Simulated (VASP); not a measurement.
# Sm (Pm-3m) in VASP: notebook, part 2 of 2

VASP 6.6.1.

## (3) Electric field gradients, PBE, collinear spin, ferromagnetic start

INCAR reads:

```
SYSTEM = Sm
  ALGO = Normal
  EDIFF = 1E-8
  ENCUT = 520
  GGA = PE
  ISIF = 2
  ISMEAR = -1
  ISPIN = 2
  LASPH = .TRUE.
  LCHARG = .FALSE.
  LEFG = .TRUE.
  LMAXMIX = 6
  LORBIT = 11
  LREAL = .FALSE.
  LWAVE = .FALSE.
  MAGMOM = 5
  NBANDS = 18
  NELM = 150
  PREC = Accurate
  SIGMA = 0.08
```

KPOINTS reads:

```
k-points
0
G
  11 11 11
  0 0 0
```

POSCAR reads:

```
Sm
1.0
    3.3695265129      0.0000000000      0.0000000000
    0.0000000000      3.3695265129      0.0000000000
    0.0000000000      0.0000000000      3.3695265129
Sm
1
Direct
    0.0000000000      0.0000000000      0.0000000000
```

Potentials or basis: VASP PAW PBE potentials, release 64 (Sm).

The run is started by

```bash
cat potpaw_PBE.64/Sm/POTCAR > POTCAR
mpirun -np 1 vasp_std > vasp.out
```

OUTCAR:

```text
SYSTEM = Sm
   EDIFF = 1E-8
   ENCUT = 520
   GGA = PE
   ISIF = 2
   ISMEAR = -1
   ISPIN = 2
   LASPH = .TRUE.
   LORBIT = 11
   LREAL = .FALSE.
   NELM = 150
   PREC = Accurate

 ion  position               nearest neighbor table
   1  0.000  0.000  0.000-

  LATTYP: Found a simple cubic cell.
 ALAT       =     3.3695265129

  Lattice vectors:

 A1 = (   3.3695265129,   0.0000000000,   0.0000000000)
 A2 = (   0.0000000000,   3.3695265129,   0.0000000000)
 A3 = (   0.0000000000,   0.0000000000,   3.3695265129)

Analysis of symmetry for initial positions (statically):
=====================================================================
 Subroutine PRICEL returns:
 Original cell was already a primitive cell.

 Routine SETGRP: Setting up the symmetry group for a
 simple cubic supercell.

 Subroutine GETGRP returns: Found 48 space group operations
 (whereof 48 operations were pure point group operations)
 out of a pool of 48 trial point group operations.

The static configuration has the point symmetry O_h .

Analysis of symmetry for dynamics (positions and initial velocities):
=====================================================================
 Subroutine PRICEL returns:
 Original cell was already a primitive cell.

 Routine SETGRP: Setting up the symmetry group for a
 simple cubic supercell.

 Subroutine GETGRP returns: Found 48 space group operations
 (whereof 48 operations were pure point group operations)
 out of a pool of 48 trial point group operations.

The dynamic configuration has the point symmetry O_h .
[... 679 lines left out ...]
      2     -14.9572      1.00000
      3     -14.9572      1.00000
      4     -14.9572      1.00000
      5      -0.7768      1.00000
      6       3.0328      0.00016
[... 493 lines left out ...]
     17       9.1969      0.00000
     18      11.8769      0.00000

 [... further k-points ...]

------------------------ aborting loop because EDIFF is reached ----------------------------------------

  FORCE on cell =-STRESS in cart. coord.  units (eV):
  Direction    XX          YY          ZZ          XY          YZ          ZX
  --------------------------------------------------------------------------------------
  -------------------------------------------------------------------------------------
  Total       -0.0366077     -0.0366077     -0.0366077     -0.0000000     -0.0000000     -0.0000000
  in kB       -1.5331229     -1.5331229     -1.5331229     -0.0000000     -0.0000000     -0.0000000
  external PRESSURE =      -1.5331229 kB  Pullay stress =       0.0000000 kB

 VOLUME and BASIS-vectors are now :
 -----------------------------------------------------------------------------
  energy-cutoff  :      520.00
  volume of cell :       38.26
      direct lattice vectors                 reciprocal lattice vectors
     3.369526513  0.000000000  0.000000000     0.296777602  0.000000000  0.000000000
     0.000000000  3.369526513  0.000000000     0.000000000  0.296777602  0.000000000
     0.000000000  0.000000000  3.369526513     0.000000000  0.000000000  0.296777602

 POSITION                                       TOTAL-FORCE (eV/Angst)
 -----------------------------------------------------------------------------------
      0.00000      0.00000      0.00000         0.000000      0.000000      0.000000
 -----------------------------------------------------------------------------------
    total drift:                               -0.000000     -0.000000     -0.000000

  FREE ENERGIE OF THE ION-ELECTRON SYSTEM (eV)
  ---------------------------------------------------
  free  energy   TOTEN  =        -8.9639512916 eV

  energy  without entropy=       -8.8018463182  energy(sigma->0) =       -8.88289880

 Electric field gradients (V/A^2)
---------------------------------------------------------------------
 ion       V_xx      V_yy      V_zz      V_xy      V_xz      V_yz
---------------------------------------------------------------------
   1      -0.000     0.000     0.000    -0.000    -0.000     0.000
---------------------------------------------------------------------

 Electric field gradients after diagonalization (V/A^2)
 (convention: |V_zz| > |V_xx| > |V_yy|)
----------------------------------------------------------------------
 ion       V_xx      V_yy      V_zz     asymmetry (V_yy - V_xx)/ V_zz
----------------------------------------------------------------------
   1      -0.000     0.000     0.000       0.254
----------------------------------------------------------------------

           NMR quadrupolar parameters

 Cq : quadrupolar parameter    Cq=e*Q*V_zz/h
 eta: asymmetry parameters     (V_yy - V_xx)/ V_zz
 Q  : nuclear electric quadrupole moment in mb (millibarn)
----------------------------------------------------------------------
 ion       Cq(MHz)       eta       Q (mb)
----------------------------------------------------------------------
   1       0.000       0.254       1.000
----------------------------------------------------------------------

 total charge

# of ion       s       p       d       f       tot
--------------------------------------------------
    1        2.070   5.613   0.441   5.568  13.693

 magnetization (x)

# of ion       s       p       d       f       tot
--------------------------------------------------
    1        0.002  -0.087   0.209   5.559   5.684
```

Wall time 94 s (1 thread of AMD EPYC 9R45 (Zen 5), shared host); peak memory 0.19 GiB.

What came out:

```yaml
Free_energy: -8.9640 eV
Pressure: -0.2 GPa
Net_moment: 6.30 μB per cell
Site_moments: Sm +5.68 μB
Largest_electric_field_gradient_by_atom: zero within the noise of the run
Valence_electrons_inside_the_program's_atomic_spheres: Sm 13.69
```

Levels at points of the mesh, in eV from the Fermi level:
Spin up:
| k point | band 7 | band 8 | band 9 | band 10 | band 11 | band 12 | band 13 | band 14 | band 15 | band 16 |
| --- | --- | --- | --- | --- | --- | --- | --- | --- | --- | --- |
| (0.00, 0.00, 0.00) | -0.53 | -0.27 | -0.26 | -0.26 | -0.26 | -0.12 | -0.12 | -0.12 | 6.05 | 6.05 |
Spin down:
```
           k point  band 3  band 4  band 5  band 6  band 7  band 8
(0.00, 0.00, 0.00)  -17.29  -17.29   -3.11    0.70    0.70    3.59
```

Caveat: the magnetic or orbital state may not be the lowest; spin-orbit coupling is left out, which moves the levels of the heavy elements; semilocal functionals describe open f shells poorly, which spoils levels, moments and volumes. The state reached can hang on the start; a lower one may exist.
